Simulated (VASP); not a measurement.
# InGaTe3 (P6mm) in VASP: notebook

InGaTe3 is run at these levels: PBE; tasks: single point, relaxation of cell and atoms.

Program: VASP 6.6.1. These are calculated values, not measurements. Logs are shortened: lines on timing, memory, paths and dates and some standing lists are left out, and cuts for length are marked.

## 1. The cell of the first run

Symmetry: P6mm, No. 183, hexagonal system. Conventional cell: a = 4.246 Å, b = 4.246 Å, c = 9.556 Å, α = 90.00°, β = 90.00°, γ = 120.00°. Within 2.3 Å of In (site symmetry 6mm) lie 1 Ga at 1.77 Å. Within 2.3 Å of Ga (site symmetry 6mm) lie 1 In at 1.77 Å and 1 Te at 1.78 Å. Within 3.2 Å of Te (site symmetry 3m) lie 6 Te at 2.45 to 2.74 Å. Within 2.4 Å of Te (site symmetry 6mm) lie 1 Ga at 1.78 Å.

The cell was generated, and may not be a known phase.

## 2. Single point, PBE

File INCAR:

```
PREC     = Accurate       # precision mode
ENCUT    = 520            # plane-wave cutoff, eV
EDIFF    = 1E-6           # SCF threshold, eV
ISMEAR   = 0              # smearing method
SIGMA    = 0.1            # smearing width, eV
LREAL    = False          # projectors in reciprocal space
LASPH    = True           # aspherical terms in the spheres
NELM     = 80             # most SCF steps
ALGO     = Normal         # electronic algorithm
ISIF     = 2              # what is computed and relaxed
LWAVE    = False          # write WAVECAR
LCHARG   = False          # write CHGCAR
GGA      = PE             # functional
NBANDS   = 30             # bands
```

File KPOINTS:

```
regular mesh
0
Gamma
  6 6 2
```

File POSCAR:

```
InGaTe3
1.0
    4.2460764000      0.0000000000      0.0000000000
   -2.1230382000      3.6772100300      0.0000000000
    0.0000000000      0.0000000000      9.5563785000
In Ga Te
1 1 3
Direct
    0.0000000000      0.0000000000      0.2412417600
    0.0000000000      0.0000000000      0.0563878900
    0.3333333300      0.6666666700      0.7433570300
    0.6666666700      0.3333333300      0.7433570300
    0.0000000000      0.0000000000      0.8705035200
```

Potentials or basis: VASP PAW PBE potentials, release 64 (In_d, Ga_d, Te).

Run with:

```
$ cat potpaw_PBE.64/In_d/POTCAR potpaw_PBE.64/Ga_d/POTCAR potpaw_PBE.64/Te/POTCAR > POTCAR
$ mpirun -np 1 vasp_std > vasp.out
```

OUTCAR:

```text
PREC = Accurate
   ENCUT = 520
   EDIFF = 1E-6
   ISMEAR = 0
   LREAL = False
   LASPH = True
   NELM = 80
   ISIF = 2
   GGA = PE

 ion  position               nearest neighbor table
   1  0.000  0.000  0.241-   2 1.77   5 3.54
   2  0.000  0.000  0.056-   1 1.77   5 1.78
   3  0.333  0.667  0.743-   4 2.45   4 2.45   4 2.45   5 2.74   5 2.74   5 2.74
   4  0.667  0.333  0.743-   3 2.45   3 2.45   3 2.45   5 2.74   5 2.74   5 2.74
   5  0.000  0.000  0.871-   2 1.78   3 2.74   4 2.74   4 2.74   3 2.74   4 2.74   3 2.74   1 3.54

  LATTYP: Found a hexagonal cell.
 ALAT       =     4.2460764000
 C/A-ratio  =     2.2506374355

  Lattice vectors:

 A1 = (   4.2460764000,   0.0000000000,   0.0000000000)
 A2 = (  -2.1230382000,   3.6772100300,   0.0000000000)
 A3 = (   0.0000000000,   0.0000000000,   9.5563785000)

Analysis of symmetry for initial positions (statically):
=====================================================================
 Subroutine PRICEL returns:
 Original cell was already a primitive cell.

 Routine SETGRP: Setting up the symmetry group for a
 hexagonal supercell.

 Subroutine GETGRP returns: Found 12 space group operations
 (whereof 12 operations were pure point group operations)
 out of a pool of 24 trial point group operations.

The static configuration has the point symmetry C_6v.

Analysis of symmetry for dynamics (positions and initial velocities):
=====================================================================
 Subroutine PRICEL returns:
 Original cell was already a primitive cell.

 Routine SETGRP: Setting up the symmetry group for a
 hexagonal supercell.

 Subroutine GETGRP returns: Found 12 space group operations
 (whereof 12 operations were pure point group operations)
 out of a pool of 24 trial point group operations.

The dynamic configuration has the point symmetry C_6v.

 Subroutine INISYM returns: Found 12 space group operations
 (whereof 12 operations are pure point group operations),
 and found     1 'primitive' translations

----------------------------------------------------------------------------------------

                                     Primitive cell

  volume of cell :     149.2106

  direct lattice vectors                    reciprocal lattice vectors
     4.246076400  0.000000000  0.000000000     0.235511542  0.135972652  0.000000000
    -2.123038200  3.677210030  0.000000000     0.000000000  0.271945304  0.000000000
     0.000000000  0.000000000  9.556378500     0.000000000  0.000000000  0.104642151

  length of vectors
     4.246076400  4.246076401  9.556378500     0.271945304  0.271945304  0.104642151

  position of ions in fractional coordinates (direct lattice)
     0.000000000  0.000000000  0.241241760
     0.000000000  0.000000000  0.056387890
     0.333333330  0.666666670  0.743357030
     0.666666670  0.333333330  0.743357030
     0.000000000  0.000000000  0.870503520

  ion indices of the primitive-cell ions
   primitive index   ion index
                 1           1
                 2           2
                 3           3
                 4           4
                 5           5

----------------------------------------------------------------------------------------

 KPOINTS: regular mesh

Automatic generation of k-mesh.
 Grid dimensions read from file:
 generate k-points for:    6    6    2

 Generating k-lattice:

  Cartesian coordinates                     Fractional coordinates (reciprocal lattice)
     0.039251924  0.022662109  0.000000000     0.166666667 -0.000000000  0.000000000
     0.000000000  0.045324217  0.000000000     0.000000000  0.166666667  0.000000000
     0.000000000  0.000000000  0.052321075     0.000000000  0.000000000  0.500000000

  Length of vectors
     0.045324217  0.045324217  0.052321075

  Shift w.r.t. Gamma in fractional coordinates (k-lattice)
     0.000000000  0.000000000  0.000000000

 Subroutine IBZKPT returns following result:
 ===========================================

 Found     14 irreducible k-points:

 Following reciprocal coordinates:
[... 43 lines left out ...]
  free energy    TOTEN  =        11.43787024 eV

  energy without entropy =       11.45214812  energy(sigma->0) =       11.44500918

 E-fermi :   6.3056     XC(G=0):  -8.7646

 val. band max:        6.2470351317   @ k =   0.1667   0.0000   0.0000
 cond. band min:       6.3275552673   @ k =   0.1667   0.0000   0.5000
 fundamental gap:      0.0805201357
 Fermi energy:         6.3056053135

 k-point     1 :       0.0000    0.0000    0.0000
  band No.  band energies     occupation
      1     -14.0227      2.00000
      2     -12.5689      2.00000
      3     -12.2627      2.00000
      4     -12.2627      2.00000
      5     -10.7569      2.00000
      6     -10.7569      2.00000
[... 22 lines left out ...]
     29      10.5472      0.00000
     30      11.9530      0.00000

 k-point     2 :       0.1667    0.0000    0.0000
  band No.  band energies     occupation
      1     -13.9804      2.00000
      2     -12.3280      2.00000
      3     -12.2634      2.00000
      4     -12.2276      2.00000
      5     -10.7571      2.00000
      6     -10.7544      2.00000
[... 22 lines left out ...]
     29      11.4760      0.00000
     30      11.9248      0.00000

 k-point     3 :       0.3333    0.0000    0.0000
  band No.  band energies     occupation
      1     -13.9176      2.00000
      2     -12.2788      2.00000
      3     -12.2647      2.00000
      4     -11.3921      2.00000
      5     -10.7574      2.00000
      6     -10.7494      2.00000
[... 22 lines left out ...]
     29      11.2169      0.00000
     30      12.0394      0.00000

 k-point     4 :       0.5000    0.0000    0.0000
  band No.  band energies     occupation
      1     -13.8943      2.00000
      2     -12.2791      2.00000
      3     -12.2653      2.00000
      4     -10.7581      2.00000
      5     -10.7468      2.00000
      6      -9.9166      2.00000
[... 286 lines left out ...]
     29      11.6150      0.00000
     30      11.8756      0.00000

 k-point    13 :       0.3333    0.1667    0.5000
  band No.  band energies     occupation
      1     -13.8953      2.00000
      2     -12.2771      2.00000
      3     -12.2673      2.00000
      4     -10.7562      2.00000
      5     -10.7490      2.00000
      6     -10.4876      2.00000
[... 22 lines left out ...]
     29      10.9676      0.00000
     30      11.6750      0.00000

 k-point    14 :       0.3333    0.3333    0.5000
  band No.  band energies     occupation
      1     -13.8865      2.00000
      2     -12.2725      2.00000
      3     -12.2725      2.00000
      4     -10.7518      2.00000
      5     -10.7518      2.00000
      6      -9.4624      2.00000
[... 22 lines left out ...]
     29      12.8611      0.00000
     30      12.8631      0.00000

------------------------ aborting loop because EDIFF is reached ----------------------------------------

  FORCE on cell =-STRESS in cart. coord.  units (eV):
  Direction    XX          YY          ZZ          XY          YZ          ZX
  --------------------------------------------------------------------------------------
  -------------------------------------------------------------------------------------
  Total       45.4251594     45.4251594    117.8648632     -0.0000000     -0.0000000      0.0000000
  in kB      487.7614346    487.7614349   1265.5967656     -0.0000000     -0.0000000      0.0000000
  external PRESSURE =     747.0398784 kB  Pullay stress =       0.0000000 kB

 VOLUME and BASIS-vectors are now :
 -----------------------------------------------------------------------------
  energy-cutoff  :      520.00
  volume of cell :      149.21
      direct lattice vectors                 reciprocal lattice vectors
     4.246076400  0.000000000  0.000000000     0.235511542  0.135972652  0.000000000
    -2.123038200  3.677210030  0.000000000     0.000000000  0.271945304  0.000000000
     0.000000000  0.000000000  9.556378500     0.000000000  0.000000000  0.104642151

 POSITION                                       TOTAL-FORCE (eV/Angst)
 -----------------------------------------------------------------------------------
      0.00000      0.00000      2.30540         0.000000     -0.000000     29.066141
      0.00000      0.00000      0.53886        -0.000000     -0.000000      3.129404
     -0.00000      2.45147      7.10380         0.000000     -0.000000     -4.105555
      2.12304      1.22574      7.10380        -0.000000      0.000000     -4.105555
      0.00000      0.00000      8.31886        -0.000000     -0.000000    -23.984435
 -----------------------------------------------------------------------------------
    total drift:                                0.000000      0.000000      0.002360

  FREE ENERGIE OF THE ION-ELECTRON SYSTEM (eV)
  ---------------------------------------------------
  free  energy   TOTEN  =        11.4378702442 eV

  energy  without entropy=       11.4521481244  energy(sigma->0) =       11.44500918
```

Wall time 60 s (1 thread of Intel Xeon Platinum 8259CL at 2.50GHz (Skylake/Cascade Lake), shared host); peak memory 0.29 GiB.

Results:

```yaml
Free_energy: 11.4379 eV
Pressure: 74.7 GPa
Largest_force: 29.066 eV/Å
Band_gap_on_the_k_mesh: zero (bands 22 and 23 overlap by 0.81 eV)
```

Forces in eV/Å, atoms in the order of the input:
```
In    0.000   0.000  29.066
Ga    0.000   0.000   3.129
Te    0.000   0.000  -4.106
Te    0.000   0.000  -4.106
Te    0.000   0.000 -23.984
```

Stress tensor (GPa, compression positive):
```
 48.78   0.00   0.00
  0.00  48.78   0.00
  0.00   0.00 126.56
```

Caveat: atoms lie so close that the PAW spheres overlap strongly, which falsifies energies and pressures; the stress differs along the axes, from 49 to 127 GPa; spin-orbit coupling is left out, which moves the levels of the heavy elements; forces of over 1 eV/Å act on the atoms, so gaps and moduli don't describe the material at rest.

## 3. Single point, PBE

This run uses another cell than the first one, of 45.40 Å³/atom.

File INCAR:

```
PREC = Accurate
ENCUT = 520
EDIFF = 1E-6
ISMEAR = 0
SIGMA = 0.1
LREAL = False
LASPH = True
NELM = 80
ALGO = Normal
ISIF = 2
LWAVE = False
LCHARG = False
GGA = PE
NBANDS = 30
```

File KPOINTS:

```
Automatic mesh
0
Gamma
  6 6 2
```

File POSCAR:

```
InGaTe3
1.0
    5.3461452542      0.0000000000      0.0000000000
   -2.6730726271      4.6298976024      0.0000000000
    0.0000000000      0.0000000000      9.1704370880
In Ga Te
1 1 3
Direct
    0.0000000000      0.0000000000      0.4542339119
    0.0000000000      0.0000000000      0.1589188251
    0.3333333333      0.6666666667      0.5712506557
    0.6666666667      0.3333333333      0.5712506557
    0.0000000000      0.0000000000      0.8991931815
```

Potentials or basis: VASP PAW PBE potentials, release 64 (In_d, Ga_d, Te).

Run with:

```
$ cat potpaw_PBE.64/In_d/POTCAR potpaw_PBE.64/Ga_d/POTCAR potpaw_PBE.64/Te/POTCAR > POTCAR
$ mpirun -np 1 vasp_std > vasp.out
```

It took 98 s on 1 thread of Intel Xeon Platinum 8259CL at 2.50GHz (Skylake/Cascade Lake), shared host; peak memory 0.37 GiB.

Results (log left out):

- Free energy: -13.3820 eV
- Pressure: -0.1 GPa
- Largest force: 0.013 eV/Å
- Band gap on the k mesh: zero (bands 22 and 23 overlap by 0.68 eV)

Forces on the atoms (eV/Å):
```
In   0.000  0.000  0.001
Ga   0.000  0.000 -0.009
Te   0.000  0.000 -0.002
Te   0.000  0.000 -0.002
Te   0.000  0.000  0.013
```

Levels at points of the mesh, in eV from the Fermi level:
| k point | band 20 | band 21 | band 22 | band 23 | band 24 | band 25 |
| --- | --- | --- | --- | --- | --- | --- |
| (0.00, 0.00, 0.00) | -1.56 | -0.04 | -0.04 | 0.04 | 0.31 | 2.74 |
| (0.50, 0.00, 0.00) | -0.88 | -0.30 | 0.50 | 0.88 | 1.65 | 1.94 |
| (0.00, 0.00, 0.50) | -1.38 | -0.87 | -0.17 | -0.17 | 0.31 | 3.13 |
| (0.50, 0.00, 0.50) | -0.58 | -0.37 | 0.42 | 0.78 | 1.65 | 1.66 |

Caveat: spin-orbit coupling is left out, which moves the levels of the heavy elements.

## 4. Relaxation of cell and atoms, PBE

File INCAR:

```
ALGO = Normal
EDIFF = 1E-6
EDIFFG = -0.04
ENCUT = 600
GGA = PE
IBRION = 2
ISIF = 3
ISMEAR = 0
LASPH = T
LCHARG = F
LREAL = F
LWAVE = F
NELM = 60
NSW = 90
PREC = Accurate
SIGMA = 0.1
```

File KPOINTS:

```
k-points
0
Gamma
  6 6 2
```

File POSCAR:

```
InGaTe3
1.0
    4.2460764000      0.0000000000      0.0000000000
   -2.1230382000      3.6772100300      0.0000000000
    0.0000000000      0.0000000000      9.5563785000
In Ga Te
1 1 3
Direct
    0.0000000000      0.0000000000      0.2412417600
    0.0000000000      0.0000000000      0.0563878900
    0.3333333300      0.6666666700      0.7433570300
    0.6666666700      0.3333333300      0.7433570300
    0.0000000000      0.0000000000      0.8705035200
```

Run with:

```
$ cat potpaw_PBE.64/In_d/POTCAR potpaw_PBE.64/Ga_d/POTCAR potpaw_PBE.64/Te/POTCAR > POTCAR
$ mpirun -np 1 vasp_std > vasp.out
```

It took 56 min on 1 thread of Intel Xeon Platinum 8259CL at 2.50GHz (Skylake/Cascade Lake), shared host; peak memory 0.38 GiB.

Results (log left out):

```
Free energy                           : -12.9119 eV
Relaxed cell                          : a = 5.547 Å, b = 5.547 Å, c = 11.633 Å, α = 90.00°, β = 90.00°, γ = 120.00°
Space group after relaxing (to 0.1 Å) : P6mm (No. 183)
Pressure after relaxing               : -0.1 GPa
Largest force after relaxing          : 0.034 eV/Å
Band gap on the k mesh                : zero (bands 22 and 23 overlap by 0.02 eV)
```

Forces in eV/Å, atoms in the order of the input:
```
In   0.000  0.000  0.013
Ga   0.000  0.000 -0.001
Te   0.000  0.000 -0.023
Te   0.000  0.000 -0.023
Te   0.000  0.000  0.034
```

Final structure:
```xyz
5
Lattice="5.5474 0.0000 0.0000 -2.7737 4.8042 0.0000 0.0000 0.0000 11.6327" Properties=species:S:1:pos:R:3 pbc="T T T"
In    2.7737    4.8042    6.0440
Ga    5.5474    0.0000    0.1685
Te    0.0000    3.2028    7.7647
Te    2.7737    1.6014    7.7647
Te    2.7737    4.8042    9.1411
```

Levels at points of the mesh, in eV from the Fermi level:
```
           k point  band 20  band 21  band 22  band 23  band 24  band 25
(0.00, 0.00, 0.00)    -2.16    -1.35    -0.21     0.31     0.31     1.32
(0.50, 0.00, 0.00)    -1.12    -0.99    -0.98     0.23     0.91     1.28
(0.00, 0.00, 0.50)    -2.19    -1.43    -0.21     0.30     0.30     2.11
(0.50, 0.00, 0.50)    -1.11    -0.99    -0.99     0.24     0.91     1.22
```

Caveat: the volume moved by over 15 % at a fixed basis, so the end points are rough; semilocal functionals underestimate gaps, and a narrow one can read as zero; spin-orbit coupling is left out, which moves the levels of the heavy elements.

## 5. Single point, PBE

This run uses another cell than the first one, of 44.37 Å³/atom.

File INCAR:

```
SYSTEM = InGaTe3
PREC = Accurate
ENCUT = 520
EDIFF = 1E-6
ISMEAR = 0
SIGMA = 0.1
LREAL = .FALSE.
LASPH = .TRUE.
NELM = 80
ALGO = Normal
ISIF = 2
LWAVE = .FALSE.
LCHARG = .FALSE.
GGA = PE
NBANDS = 30
```

File KPOINTS:

```
regular mesh
0
G
  12 12 4
  0 0 0
```

File POSCAR:

```
InGaTe3
1.0
    5.3743141720      0.0000000000      0.0000000000
   -2.6871570860      4.6542926008      0.0000000000
    0.0000000000      0.0000000000      8.8693349146
In Ga Te
1 1 3
Direct
    0.0000000000      0.0000000000      0.4629999760
    0.0000000000      0.0000000000      0.1579245318
    0.3333333333      0.6666666667      0.5730861856
    0.6666666667      0.3333333333      0.5730861856
    0.0000000000      0.0000000000      0.8877503509
```

Run with:

```
$ cat potpaw_PBE.64/In_d/POTCAR potpaw_PBE.64/Ga_d/POTCAR potpaw_PBE.64/Te/POTCAR > POTCAR
$ mpirun -np 1 vasp_std > vasp.out
```

It took 4.9 min on 1 thread of Intel Xeon Platinum 8259CL at 2.50GHz (Skylake/Cascade Lake), shared host; peak memory 0.58 GiB.

It converged, with:

| Property | Result |
| --- | --- |
| Free energy | -13.3701 eV |
| Pressure | 0.0 GPa |
| Largest force | 0.014 eV/Å |
| Band gap on the k mesh | zero (bands 22 and 23 overlap by 0.73 eV) |

Forces on the atoms (eV/Å):
```
In   0.000  0.000  0.009
Ga   0.000  0.000  0.003
Te   0.000  0.000  0.001
Te   0.000  0.000  0.001
Te   0.000  0.000 -0.014
```

Levels at points of the mesh, in eV from the Fermi level:
| k point | band 20 | band 21 | band 22 | band 23 | band 24 | band 25 |
| --- | --- | --- | --- | --- | --- | --- |
| (0.00, 0.00, 0.00) | -1.64 | -0.08 | -0.08 | 0.24 | 0.33 | 2.69 |
| (0.50, 0.00, 0.00) | -0.90 | -0.39 | 0.48 | 1.03 | 1.63 | 1.97 |
| (0.00, 0.00, 0.50) | -1.45 | -0.88 | -0.25 | -0.25 | 0.33 | 3.15 |
| (0.50, 0.00, 0.50) | -0.53 | -0.46 | 0.40 | 0.75 | 1.63 | 1.69 |

Caveat: spin-orbit coupling is left out, which moves the levels of the heavy elements.

## 6. Summary

| task | cell | k mesh | cutoff (eV) | gap on the mesh (eV) | pressure (GPa) | largest force (eV/Å) |
| --- | --- | --- | --- | --- | --- | --- |
| single point | a = 4.246, b = 4.246, c = 9.556 Å, angles 90.0, 90.0, 120.0°, 5 atoms, atomic positions A | 6 × 6 × 2 | 520 | none | 74.7 | 29.07 |
| single point | a = 5.346, b = 5.346, c = 9.170 Å, angles 90.0, 90.0, 120.0°, 5 atoms, atomic positions B | 6 × 6 × 2 | 520 | none | -0.1 | 0.01 |
| relaxation of cell and atoms | relaxed from a = 4.246, b = 4.246, c = 9.556 Å, angles 90.0, 90.0, 120.0°, 5 atoms, atomic positions A | 6 × 6 × 2 | 600 | none | -0.1 | 0.03 |
| single point | a = 5.374, b = 5.374, c = 8.869 Å, angles 90.0, 90.0, 120.0°, 5 atoms, atomic positions C | 12 × 12 × 4 | 520 | none | 0.0 | 0.01 |

Alike in all rows: level PBE; potentials or basis VASP PAW PBE potentials, release 64 (In_d, Ga_d, Te); no spin polarisation; smearing gaussian 0.1 eV.

Caveats: spin-orbit coupling is left out, which moves the levels of the heavy elements; atoms lie so close that the PAW spheres overlap strongly, which falsifies energies and pressures (at least some runs); the stress differs along the axes, from 49 to 127 GPa (at least some runs); forces of over 1 eV/Å act on the atoms, so gaps and moduli don't describe the material at rest (at least some runs); the volume moved by over 15 % at a fixed basis, so the end points are rough (at least some runs); semilocal functionals underestimate gaps, and a narrow one can read as zero (at least some runs).

Absolute energies hang on the potentials; compare differences alone.

The gap in the log of VASP goes by the Fermi energy; the results here count the filled bands.